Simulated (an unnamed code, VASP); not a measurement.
## Two plane-wave programs on BP

File INCAR:

```
SYSTEM = BP
PREC     = Accurate       ! precision mode
ENCUT    = 500            ! plane-wave cutoff, eV
EDIFF    = 1E-6           ! SCF threshold, eV
ISMEAR   = 0              ! smearing method
SIGMA    = 0.1            ! smearing width, eV
LREAL    = .False.        ! projectors in reciprocal space
LASPH    = .True.         ! aspherical terms in the spheres
NELM     = 120            ! most SCF steps
ALGO     = Normal         ! electronic algorithm
ISIF     = 2              ! what is computed and relaxed
LWAVE    = .False.        ! write WAVECAR
LCHARG   = .True.         ! write CHGCAR
LELF     = .True.         ! ELF
LVHAR    = .True.       
NBANDS   = 11             ! bands
GGA_COMPAT= .False.
```

File KPOINTS:

```
Automatic mesh
0
Gamma
  8 8 8
  0 0 0
```

Contents of POSCAR:

```
BP
1.0
    0.0000000000      2.2600000000      2.2600000000
    2.2600000000      0.0000000000      2.2600000000
    2.2600000000      2.2600000000      0.0000000000
B P
1 1
Direct
    0.0000000000      0.0000000000      0.0000000000
    0.2500000000      0.2500000000      0.2500000000
```

Input for the unnamed code:

```yaml
crystal:
  lattice:
    - [0.0, 2.26, 2.26]
    - [2.26, 0.0, 2.26]
    - [2.26, 2.26, 0.0]
  atoms:
    - { symbol: B, position: [0.0, 0.0, 0.0] }
    - { symbol: P, position: [0.25, 0.25, 0.25] }
basis:
  ecutwfc: 420
kpoints:
  mp_grid: { grid: [8, 8, 8] }
hamiltonian:
  xc: lda
  pseudopotentials: { kind: paw, paw: { folder: soft_1 } }
scf:
  occupations: { method: gaussian, width: 0.1 }
output:
  forces: true
  stress: true
  eigenvalues: true
```

Alike in both runs: task single point; functional LDA; k mesh 8 × 8 × 8; occupations gaussian, width 0.1 eV; no spin polarisation.

|  | VASP | unnamed code |
| --- | --- | --- |
| version | VASP 6.6.1 | unnamed code |
| potentials or method | VASP PAW LDA potentials, release 64 (B, P), cutoff 500 eV | scalar-relativistic, plane waves, PAW |
| valence electrons in the cell | 8 | 8 |

```csv
,VASP,unnamed code,unnamed code less VASP
gap on the k mesh at the Fermi level (eV),1.20,1.20,-0.001
least direct gap on the mesh (eV),3.40,3.39,-0.003
pressure (GPa),-3.4,-3.3,+0.11
```

LDA's correlation is that of Perdew and Zunger in VASP and of Perdew and Wang (1992) in the unnamed code.

Run times:

- unnamed code: 0.56 s of wall time on 4 threads of an Intel Xeon at 2.7 GHz, started by `dft run input.yaml --threads 4 --pin off --max-ram 12288MiB --backend cpu --events-out ev --progress --plain --runs-dir out`.

Each time is that of a single run on a shared host, so it is rough. A time includes anything else that the run computed. The unnamed code was a development build.
